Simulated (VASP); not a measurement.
# TeWSe in VASP: single point with PBEsol+D3(BJ)

Aim: the single point of TeWSe with PBEsol+D3(BJ).

Everything below comes from runs of VASP 6.6.1. Logs are shortened: lines on timing, memory, paths and dates and some standing lists are left out, and cuts for length are marked.

## Step 1: The cell of the first run

The cell holds a slab with vacuum, 3 atoms: a = 3.292 Å, b = 3.292 Å, c = 25.040 Å, α = 90.00°, β = 90.00°, γ = 120.00°.

## Step 2: Single point, PBEsol+D3(BJ)

The input, INCAR:

```
SYSTEM = TeWSe
ALGO = Normal
DIPOL = 0.5 0.5 0.631
EDIFF = 1E-6
ENCUT = 400
GGA = PS
GGA_COMPAT = .FALSE.
IDIPOL = 3
ISIF = 2
ISMEAR = 0
IVDW = 12
LASPH = .TRUE.
LCHARG = .FALSE.
LDIPOL = .TRUE.
LREAL = .FALSE.
LWAVE = .FALSE.
NBANDS = 20
NELM = 120
NELMDL = -8
PREC = Accurate
SIGMA = 0.04
```

The input, KPOINTS:

```
k-points
0
G
  12 12 1
  0 0 0
```

The input, POSCAR:

```
TeWSe
1.0
    3.2924392197      0.0000000000      0.0000000000
   -1.6462196099      2.8513360047      0.0000000000
    0.0000000000      0.0000000000     25.0400000000
Te W Se
1 1 1
Direct
    0.0000000000      0.0000000000      0.5589029336
    0.3333333333      0.6666666667      0.6347266220
    0.0000000000      0.0000000000      0.7005848356
```

Potentials or basis: VASP PAW PBE potentials, release 64 (Te, W_sv, Se).

Launch:

```console
> cat potpaw_PBE.64/Te/POTCAR potpaw_PBE.64/W_sv/POTCAR potpaw_PBE.64/Se/POTCAR > POTCAR
> mpirun -np 1 vasp_std > vasp.out
```

OUTCAR:

```text
SYSTEM = TeWSe
   EDIFF = 1E-6
   ENCUT = 400
   GGA = PS
   ISIF = 2
   ISMEAR = 0
   IVDW = 12
   LASPH = .TRUE.
   LREAL = .FALSE.
   NELM = 120
   NELMDL = -8
   PREC = Accurate
 IVDW          = 12

 ion  position               nearest neighbor table
   1  0.000  0.000  0.559-   2 2.69   2 2.69   2 2.69
   2  0.333  0.667  0.635-   3 2.52   3 2.52   3 2.52   1 2.69   1 2.69   1 2.69
   3  0.000  0.000  0.701-   2 2.52   2 2.52   2 2.52

  LATTYP: Found a hexagonal cell.
 ALAT       =     3.2924392197
 C/A-ratio  =     7.6053036454

  Lattice vectors:

 A1 = (   3.2924392197,   0.0000000000,   0.0000000000)
 A2 = (  -1.6462196099,   2.8513360047,   0.0000000000)
 A3 = (   0.0000000000,   0.0000000000,  25.0400000000)

Analysis of symmetry for initial positions (statically):
=====================================================================
 Subroutine PRICEL returns:
 Original cell was already a primitive cell.

 Routine SETGRP: Setting up the symmetry group for a
 hexagonal supercell.

 Subroutine GETGRP returns: Found  6 space group operations
 (whereof  6 operations were pure point group operations)
 out of a pool of 24 trial point group operations.

The static configuration has the point symmetry C_3v.

Analysis of symmetry for dynamics (positions and initial velocities):
=====================================================================
 Subroutine PRICEL returns:
 Original cell was already a primitive cell.

 Routine SETGRP: Setting up the symmetry group for a
 hexagonal supercell.

 Subroutine GETGRP returns: Found  6 space group operations
 (whereof  6 operations were pure point group operations)
 out of a pool of 24 trial point group operations.

The dynamic configuration has the point symmetry C_3v.

 Subroutine INISYM returns: Found  6 space group operations
 (whereof  6 operations are pure point group operations),
 and found     1 'primitive' translations

----------------------------------------------------------------------------------------

                                     Primitive cell

  volume of cell :     235.0718

  direct lattice vectors                    reciprocal lattice vectors
     3.292439220  0.000000000  0.000000000     0.303726184  0.175356394  0.000000000
    -1.646219610  2.851336005  0.000000000     0.000000000  0.350712788  0.000000000
     0.000000000  0.000000000 25.040000000     0.000000000  0.000000000  0.039936102

  length of vectors
     3.292439220  3.292439220 25.040000000     0.350712788  0.350712788  0.039936102

  position of ions in fractional coordinates (direct lattice)
     0.000000000  0.000000000  0.558902934
     0.333333333  0.666666667  0.634726622
     0.000000000  0.000000000  0.700584836

  ion indices of the primitive-cell ions
   primitive index   ion index
                 1           1
                 2           2
                 3           3

----------------------------------------------------------------------------------------

 KPOINTS: k-points

Automatic generation of k-mesh.
 Grid dimensions read from file:
 generate k-points for:   12   12    1

 Generating k-lattice:

  Cartesian coordinates                     Fractional coordinates (reciprocal lattice)
     0.025310515  0.014613033  0.000000000     0.083333333  0.000000000  0.000000000
     0.000000000  0.029226066  0.000000000     0.000000000  0.083333333  0.000000000
     0.000000000  0.000000000  0.039936102     0.000000000  0.000000000  1.000000000

  Length of vectors
     0.029226066  0.029226066  0.039936102

  Shift w.r.t. Gamma in fractional coordinates (k-lattice)
     0.000000000  0.000000000  0.000000000

 Subroutine IBZKPT returns following result:
 ===========================================

 Found     19 irreducible k-points:

 Following reciprocal coordinates:
            Coordinates               Weight
  0.000000  0.000000  0.000000      1.000000
  0.083333 -0.000000  0.000000      6.000000
  0.166667  0.000000  0.000000      6.000000
  0.250000  0.000000  0.000000      6.000000
  0.333333  0.000000  0.000000      6.000000
  0.416667  0.000000  0.000000      6.000000
[... 11 lines left out ...]
  0.333333  0.250000  0.000000     12.000000
  0.333333  0.333333  0.000000      2.000000
   k-points           NKPTS =     19   k-points in BZ     NKDIM =     19   number of bands    NBANDS=     20
   number of dos      NEDOS =    301   number of ions     NIONS =      3
   total plane-waves  NPLWV =  96768
   dimension x,y,z NGX =    24 NGY =   24 NGZ =  168
   dimension x,y,z NGXF=    48 NGYF=   48 NGZF=  336
   ions per type =               1   1   1
   NGX,Y,Z   is equivalent  to a cutoff of  12.12, 12.12, 11.15 a.u.
   NGXF,Y,Z  is equivalent  to a cutoff of  24.24, 24.24, 22.31 a.u.
 SYSTEM =  TeWSe
   PREC   = accura    normal or accurate (medium, high low for compatibility)
   ISTART =      0    job   : 0-new  1-cont  2-samecut
   ICHARG =      2    charge: 1-file 2-atom 10-const
   ISPIN  =      1    spin polarized calculation?
   LNONCOLLINEAR =      F non collinear calculations
   LSORBIT =      F    spin-orbit coupling
   LASPH  =      T    aspherical Exc in radial PAW
   ENCUT  =  400.0 eV  29.40 Ry    5.42 a.u.   5.37  5.37 40.83*2*pi/ulx,y,z
   NELM   =    120;   NELMIN=  2; NELMDL= -8     # of ELM steps
   EDIFF  = 0.1E-05   stopping-criterion for ELM
   LREAL  =      F    real-space projection
   EDIFFG = 0.1E-04   stopping-criterion for IOM
   NSW    =      0    number of steps for IOM
   IBRION =     -1    ionic relax: 0-MD 1-quasi-New 2-CG
   NFREE  =      0    steps in history (QN), initial steepest desc. (CG)
   ISIF   =      2    stress and relaxation
   ISYM   =      2    0-nonsym 1-usesym 2-fastsym
   POTIM  = 0.5000    time-step for ionic-motion
   TEBEG  =    0.0;   TEEND  =   0.0 temperature during run
   PSTRESS=    0.0 pullay stress
   NELECT =      26.0000    total number of electrons
   NUPDOWN=      -1.0000    fix difference up-down
   EMIN   =  10.00;   EMAX   =-10.00  energy-range for DOS
   EFERMI =   0.00;   METHOD = LEGACY
   ISMEAR =     0;   SIGMA  =   0.04  broadening in eV -4-tet -1-fermi 0-gaus
   EFERMI_NEDOS =   21; number of points for ismear=-14 and -15
   IALGO  =     38    algorithm
   IMIX   =      4    mixing-type and parameters
     AMIX     =   0.40;   BMIX     =  1.00
     AMIX_MAG =   1.60;   BMIX_MAG =  1.00
  volume/ion in A,a.u.               =      78.36       528.78
  Fermi-wavevector in a.u.,A,eV,Ry     =   0.785837  1.485017  8.402138  0.617540
  Thomas-Fermi vector in A             =   1.890254
   LORBIT       =      0    0 simple, 1 ext, 2 COOP (PROOUT), +10 PAW based schemes
   GGA     = PS    functional components
   LHFCALC =     F    Hartree Fock is set to
   AEXX    =    0.0000 exact exchange contribution
   IVDW    =    12    specifies the selected vdW correction
   LEPSILON=     F    determine dielectric tensor
   LRPA    =     F    only Hartree local field effects (RPA)
 non-spin polarized calculation
 Gauss-broadening in eV      SIGMA  =   0.04
  energy-cutoff  :      400.00
  volume of cell :      235.07
 maximum number of plane-waves:      4317
 NGX is ok and might be reduce to    24
   NGX = 11   NGY = 11   NGZ = 81

 dipolmoment           0.000000      0.000000     -0.000002 electrons x Angstroem

 number of electron      25.9999998 magnetization

 dipolmoment           0.000000      0.000000      0.035800 electrons x Angstroem

 Free energy of the ion-electron system (eV)
  ---------------------------------------------------
  ext. energy  EPLUGINS =         0.00000000
  ---------------------------------------------------
  free energy    TOTEN  =       -21.98484919 eV

  energy without entropy =      -21.98484919  energy(sigma->0) =      -21.98484919

 E-fermi :  -1.1969     XC(G=0):  -3.4332

 val. band max:       -1.5465641310   @ k =   0.3333   0.3333   0.0000
 cond. band min:      -0.0957003518   @ k =   0.1667   0.1667   0.0000
 fundamental gap:      1.4508637792
 Fermi energy:        -1.1968947398

 k-point     1 :       0.0000    0.0000    0.0000
  band No.  band energies     occupation
      1     -75.2368      2.00000
      2     -39.5590      2.00000
      3     -39.3542      2.00000
      4     -39.3542      2.00000
      5     -15.9507      2.00000
      6     -14.5540      2.00000
[... 12 lines left out ...]
     19       3.2943      0.00000
     20       3.4026      0.00000

 k-point     2 :       0.0833   -0.0000    0.0000
  band No.  band energies     occupation
      1     -75.2361      2.00000
      2     -39.5559      2.00000
      3     -39.3700      2.00000
      4     -39.3579      2.00000
      5     -15.8445      2.00000
      6     -14.4695      2.00000
[... 12 lines left out ...]
     19       3.5007      0.00000
     20       3.5370      0.00000

 k-point     3 :       0.1667    0.0000    0.0000
  band No.  band energies     occupation
      1     -75.2342      2.00000
      2     -39.5475      2.00000
      3     -39.4128      2.00000
      4     -39.3680      2.00000
      5     -15.5438      2.00000
      6     -14.2160      2.00000
[... 12 lines left out ...]
     19       3.9014      0.00000
     20       3.9227      0.00000

 k-point     4 :       0.2500    0.0000    0.0000
  band No.  band energies     occupation
      1     -75.2317      2.00000
      2     -39.5361      2.00000
      3     -39.4706      2.00000
      4     -39.3817      2.00000
      5     -15.1068      2.00000
      6     -13.7945      2.00000
[... 314 lines left out ...]
 k-point    18 :       0.3333    0.2500    0.0000
  band No.  band energies     occupation
      1     -75.2256      2.00000
      2     -39.5448      2.00000
      3     -39.5089      2.00000
      4     -39.4759      2.00000
      5     -13.9603      2.00000
      6     -12.0070      2.00000
[... 12 lines left out ...]
     19       5.1351      0.00000
     20       6.2867      0.00000

 k-point    19 :       0.3333    0.3333    0.0000
  band No.  band energies     occupation
      1     -75.2252      2.00000
      2     -39.5263      2.00000
      3     -39.5074      2.00000
      4     -39.5041      2.00000
      5     -13.8917      2.00000
      6     -11.8484      2.00000
[... 12 lines left out ...]
     19       4.6013      0.00000
     20       6.6431      0.00000

------------------------ aborting loop because EDIFF is reached ----------------------------------------

 vacuum level on the upper side and lower side of the slab       (xc-potential included)         0.328        -0.345

 Edisp (eV)   -1.01068

 E8    (eV) :    -0.7176

  FORCE on cell =-STRESS in cart. coord.  units (eV):
  Direction    XX          YY          ZZ          XY          YZ          ZX
  --------------------------------------------------------------------------------------
  -------------------------------------------------------------------------------------
  Total       1.49007     1.49007     0.25736    -0.00000     0.00000    -0.00000
  in kB      10.15586    10.15586     1.75412    -0.00000     0.00000    -0.00000
  external pressure =        7.36 kB  Pullay stress =        0.00 kB

 VOLUME and BASIS-vectors are now :
 -----------------------------------------------------------------------------
  energy-cutoff  :      400.00
  volume of cell :      235.07
      direct lattice vectors                 reciprocal lattice vectors
     3.292439220  0.000000000  0.000000000     0.303726184  0.175356394  0.000000000
    -1.646219610  2.851336005  0.000000000     0.000000000  0.350712788  0.000000000
     0.000000000  0.000000000 25.040000000     0.000000000  0.000000000  0.039936102

 POSITION                                       TOTAL-FORCE (eV/Angst)
 -----------------------------------------------------------------------------------
      0.00000      0.00000     13.99493        -0.000000      0.000000     -0.096390
     -0.00000      1.90089     15.89355         0.000000     -0.000000      0.035083
      0.00000      0.00000     17.54264         0.000000     -0.000000      0.061307
 -----------------------------------------------------------------------------------
    total drift:                                0.000000     -0.000000      0.000036

  FREE ENERGIE OF THE ION-ELECTRON SYSTEM (eV)
  ---------------------------------------------------
  free  energy   TOTEN  =       -22.9955295990 eV

  energy  without entropy=      -22.9955295990  energy(sigma->0) =      -22.99552960

 vacuum level on the upper side and lower side of the slab         3.731         3.041
```

It took 93 s on 1 thread of Intel Xeon 8481C, shared host; peak memory 0.34 GiB.

Results:

```
Free energy                : -22.9955 eV
Largest force              : 0.096 eV/Å
Band gap on the k mesh     : 1.45 eV (least direct gap 1.83 eV)
Dispersion energy per atom : -0.337 eV
```

Forces in eV/Å, atoms in the order of the input:
```
Te   0.000  0.000 -0.096
W    0.000  0.000  0.035
Se   0.000  0.000  0.061
```

Caveat: the PAW data sets were made with another functional, which shifts forces and pressure a little; spin-orbit coupling is left out, which moves the levels of the heavy elements.
